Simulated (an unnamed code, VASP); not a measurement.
**PtS2 in VASP and in the unnamed code**

File INCAR:

```
PREC = Accurate
ENCUT = 520
EDIFF = 1E-7
ISMEAR = 0
SIGMA = 0.1
LREAL = F
LASPH = T
NELM = 60
ALGO = Normal
ISIF = 2
LWAVE = F
LCHARG = T
GGA = PE
LELF = T
LVHAR = T
NBANDS = 18
```

KPOINTS

```
Automatic mesh
0
Gamma
  6 6 6
```

Contents of POSCAR:

```
PtS2
1.0
    1.7137008586      0.9894056520      6.8640658054
   -1.7137008586      0.9894056520      6.8640658054
    0.0000000000     -1.9788113040      6.8640658054
Pt S
1 2
Direct
    0.0000000000      0.0000000000      0.0000000000
    0.6085383352      0.6085383352      0.6085383352
    0.3914616648      0.3914616648      0.3914616648
```

Input for the unnamed code:

```yaml
crystal:
  lattice:
    - [1.7137008586, 0.989405652, 6.8640658054]
    - [-1.7137008586, 0.989405652, 6.8640658054]
    - [0.0, -1.978811304, 6.8640658054]
  atoms:
    - { symbol: Pt, position: [0.0, 0.0, 0.0] }
    - { symbol: S, position: [0.6085383352, 0.6085383352, 0.6085383352] }
    - { symbol: S, position: [0.3914616648, 0.3914616648, 0.3914616648] }
basis:
  ecutwfc: 420
kpoints:
  mp_grid: { grid: [6, 6, 6] }
hamiltonian:
  xc: pbe
scf:
  occupations: { method: gaussian, width: 0.1 }
output:
  forces: true
  stress: true
  eigenvalues: true
```

Alike in both runs: task single point; functional PBE; k mesh 6 × 6 × 6; occupations gaussian, width 0.1 eV; no spin polarisation.

|  | VASP | unnamed code |
| --- | --- | --- |
| version | VASP 6.6.1 | unnamed code |
| potentials or method | VASP PAW PBE potentials, release 64 (Pt, S), cutoff 520 eV | scalar-relativistic, plane waves, PAW |
| valence electrons in the cell | 22 | 30 |

VASP gave:

```
gap on the k mesh at the Fermi level (eV)                     : 2.10
least direct gap on the mesh (eV)                             : 2.10
pressure (GPa)                                                : 13.7
traceless stress, the component that is largest in VASP (GPa) : -4.30
rms of the force components (eV/Å)                            : 0.803
```

Q: Estimate the unnamed code's values.

A: gap on the k mesh at the Fermi level (eV): 2.10; least direct gap on the mesh (eV): 2.10; pressure (GPa): 14.1; traceless stress, the component that is largest in VASP (GPa): -4.40; rms of the force components (eV/Å): 0.827.

Atom by atom the forces differ by 0.024 eV/Å (rms over components). VASP's potentials hold 22 valence electrons a cell and the unnamed code's 30, so a difference there can come from the potentials and not from the codes.

Spin-orbit coupling is off throughout.
